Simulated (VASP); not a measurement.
A run of VASP 6.6.1 is set up as follows.

The input INCAR:

```
SYSTEM = FeAs2
  ALGO = Normal
  EDIFF = 1E-7
  ENCUT = 520
  ISIF = 2
  ISMEAR = 0
  LASPH = .TRUE.
  LCHARG = .FALSE.
  LREAL = .FALSE.
  LWAVE = .FALSE.
  NBANDS = 27
  NELM = 80
  PREC = Accurate
  SIGMA = 0.01
```

Contents of KPOINTS:

```
k-points
0
G
  8 6 12
  0 0 0
```

The input POSCAR:

```
FeAs2
1.0
    5.0320944704      0.0000000000      0.0000000000
    0.0000000000      5.6353126857      0.0000000000
    0.0000000000      0.0000000000      2.6694150735
Fe As
2 4
Direct
    0.0000000000      0.0000000000      0.0000000000
    0.5000000000      0.5000000000      0.5000000000
    0.1769983757      0.3595686376      0.0000000000
    0.8230016243      0.6404313624      0.0000000000
    0.6769983757      0.1404313624      0.5000000000
    0.3230016243      0.8595686376      0.5000000000
```

Potentials or basis: VASP PAW LDA potentials, release 64 (Fe, As).

The run is started by

```console
$ cat potpaw_LDA.64/Fe/POTCAR potpaw_LDA.64/As/POTCAR > POTCAR
$ mpirun -np 1 vasp_std > vasp.out
```

(1) Predict the band gap on the k mesh.

(2) What does it give for the pressure?

## Answers

(1) 0.21 eV (least direct gap 0.65 eV).

(2) 29.9 GPa.

Caveat: the cell stands under pressure.

The LDA single point behind this (6 atoms in its input) took 12 min of wall time on one MPI rank of Intel Xeon 8259CL. The host was shared with other jobs.
